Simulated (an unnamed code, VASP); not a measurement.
## AlOs: VASP beside the unnamed code

```
Al Os
1.0
     2.99791    0.00000    0.00000
     0.00000    2.99791    0.00000
     0.00000    0.00000    2.99791
Al Os
1 1
Direct
  0.92500 0.92500 0.92500
  0.57500 0.57500 0.57500
```

Change from the starting cell: shortest bond scaled by 0.7, PAW files.

Alike in both runs: task single point; functional LDA; k mesh 10 × 10 × 10; occupations fermi-dirac, width 0.05 eV; no spin polarisation.

|  | VASP | unnamed code |
| --- | --- | --- |
| version | VASP 6.6.1 | unnamed code |
| potentials or method | VASP PAW LDA potentials, release 64 (Al, Os) | PAW with the unnamed code's default frozen-core files, scalar-relativistic |
| plane-wave cutoff (eV) | 520 | 420 |
| valence electrons in the cell | 11 | 19 |

VASP gave:

* pressure (GPa): 63.6
* traceless stress, the component that is largest in VASP (GPa): 59.76
* rms of the force components (eV/Å): 11.202

Q: Estimate the unnamed code's values.

A: Pressure (GPa): 65.2; traceless stress, the component that is largest in VASP (GPa): 63.00; rms of the force components (eV/Å): 11.688.

LDA's correlation is that of Perdew and Zunger in VASP and of Perdew and Wang (1992) in the unnamed code. Atom by atom the forces differ by 0.486 eV/Å (rms over components). Both programs put the cell under a high pressure, so it lies far from rest at this level. VASP's potentials hold 11 valence electrons a cell and the unnamed code's 19, so a difference there can come from the potentials and not from the codes.

Spin-orbit coupling is off throughout. Noted on VASP's run: the cell as given lies far from equilibrium.

Cost of the runs:

|  | VASP | unnamed code |
| --- | --- | --- |
| wall time | not given | 6.1 s |
| run on | 1 core | 1 thread |
| processor | Intel Xeon 6975P-C (Granite Rapids) | Arm Neoverse V1 |
| launch command | `mpirun -np 1 vasp_std > vasp.out` | `dft run input.yaml --threads 1 --pin off --max-ram 2048MiB --backend cpu --events-out ev --progress --plain --runs-dir out` |

Each time is that of a single run on a shared host, so it is rough. A run may also have computed things that aren't shown. The unnamed code was a development build. These times show the scale of the cost.
